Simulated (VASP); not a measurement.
## BAs: single point with r2SCAN

BAs:

```
CELL_PARAMETERS angstrom
-0.05700 2.40662 2.40662
2.40662 -0.05700 2.40662
2.40662 2.40662 -0.05700
ATOMIC_POSITIONS crystal
B 0.99916 0.99916 0.99916
As 0.25084 0.25084 0.25084
```

This cell differs from its parent crystal: epitaxial 111 strain +3.0%.

* Program: VASP 6.6.1
* Task: single point
* Functional: r2SCAN
* Potentials or basis: VASP PAW PBE potentials, release 64 (B, As)
* Cutoff: 520 eV
* k mesh: 10 × 10 × 10
* Occupations: fermi-dirac, width 0.02 eV
* Spin: non-collinear spin, zero start, spin-orbit coupling
* Starting moments: [[0.0, 0.0, 0.0], [0.0, 0.0, 0.0]] μB

```json
{
  "Pressure": "-6.5 GPa",
  "Largest force": "0.006 eV/Å",
  "Net moment": "0.00 μB per cell",
  "Valence electrons inside the program's atomic spheres": "B 1.76; As 2.91"
}
```

Forces on the atoms (eV/Å):
```
B   -0.003 -0.003 -0.003
As   0.003  0.003  0.003
```

Stress tensor (GPa, compression positive):
```
-6.45  3.31  3.31
 3.31 -6.45  3.31
 3.31  3.31 -6.45
```

Moments on the atoms (μB; x, y, z):
```
B   0.00 0.00 0.00
As  0.00 0.00 0.00
```

Wall time 11 min on 1 thread of Intel(R) Xeon(R) 6975P-C (Granite Rapids) (shared host), peak memory 0.41 GiB.

Caveat: the cell differs from its parent crystal (epitaxial 111 strain +3.0%); the cell stands under tension; the PAW data sets were made with another functional, which shifts forces and pressure a little.
